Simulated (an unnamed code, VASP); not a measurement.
**Mg: VASP beside the unnamed code**

```
Mg
1.0
    -0.04489    2.26546    2.26546
     2.26546   -0.04489    2.26546
     2.26546    2.26546   -0.04489
Mg
1
Cartesian
  0.0000 0.0000 0.0000
```

Alike in both runs: task single point; functional PBE; k mesh 15 × 15 × 15; occupations gaussian, width 0.1 eV; no spin polarisation.

|  | VASP | unnamed code |
| --- | --- | --- |
| version | VASP 6.6.1 | unnamed code |
| potentials or method | VASP PAW PBE potentials, release 64 (Mg) | scalar-relativistic, plane waves, PAW |
| plane-wave cutoff (eV) | 600 | 420 |
| valence electrons in the cell | 2 | 10 |

VASP gave:

- gap on the k mesh at the Fermi level (eV): none
- pressure (GPa): -1.2
- traceless stress, the component that is largest in VASP (GPa): 0.37

Question: What did the unnamed code give for the same quantities?

Answer: gap on the k mesh at the Fermi level (eV): none; pressure (GPa): -1.1; traceless stress, the component that is largest in VASP (GPa): 0.37.

A gap of «none» marks a metal or a gap that the smearing closes. The functional is the same, so the differences come from potentials, cutoffs and numerics. VASP's potentials hold 2 valence electrons a cell and the unnamed code's 10, so a difference there can come from the potentials and not from the codes.

Run times:

- unnamed code: 12 s of wall time on 1 thread (processor not recorded), started by `dft run input.yaml --threads 1 --pin off --max-ram 1331MiB --backend cpu --events-out ev --progress --plain --runs-dir out`.

Each run was timed once on a host shared with other jobs, which can slow it. A time includes anything else that the run computed. The unnamed code was a development build.
